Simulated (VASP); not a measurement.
TiPt3, 4 atoms in the cell. It takes space group Pm-3m (No. 221, cubic). Conventional cell: a = 3.841 Å, b = 3.841 Å, c = 3.841 Å, α = 90.00°, β = 90.00°, γ = 90.00°. Within 3.6 Å of Ti (site symmetry m-3m) lie 12 Pt at 2.72 Å. Pt (site symmetry 4/mmm) has 4 Ti at 2.72 Å and 8 Pt at 2.72 Å within 3.6 Å. 

```yaml
Program: VASP 6.6.1
Task: single point
Functional: r2SCAN
Potentials_or_basis: VASP PAW PBE potentials, release 64 (Ti_sv, Pt_sv_GW)
Cutoff: 630 eV
k_mesh: 9 × 9 × 9
Occupations: fermi-dirac, width 0.1 eV
Spin: no spin polarisation
Dipole_correction: no
Further_INCAR_settings: ALGO = Normal; EDIFF = 1e-06; NBANDS = 41
```

Potentials or basis: VASP PAW PBE potentials, release 64 (Ti_sv, Pt_sv_GW).

The run is started by

```console
$ cat potpaw_PBE.64/Ti_sv/POTCAR potpaw_PBE.64/Pt_sv_GW/POTCAR > POTCAR
$ cp INCAR.step1 INCAR
$ mpirun -np 1 vasp_std > vasp.out
$ cp INCAR.step2 INCAR
$ mpirun -np 1 vasp_std > vasp.out
```

Hardware: 1 thread of AMD EPYC 7R43 64-Core Processor (Zen 3) (shared host).

Task: Estimate the wall time of this run.

Result: It took 8.3 min on 1 thread of AMD EPYC 7R43 64-Core Processor (Zen 3) (shared host), peak memory 0.21 GiB. Counts: k points 35.
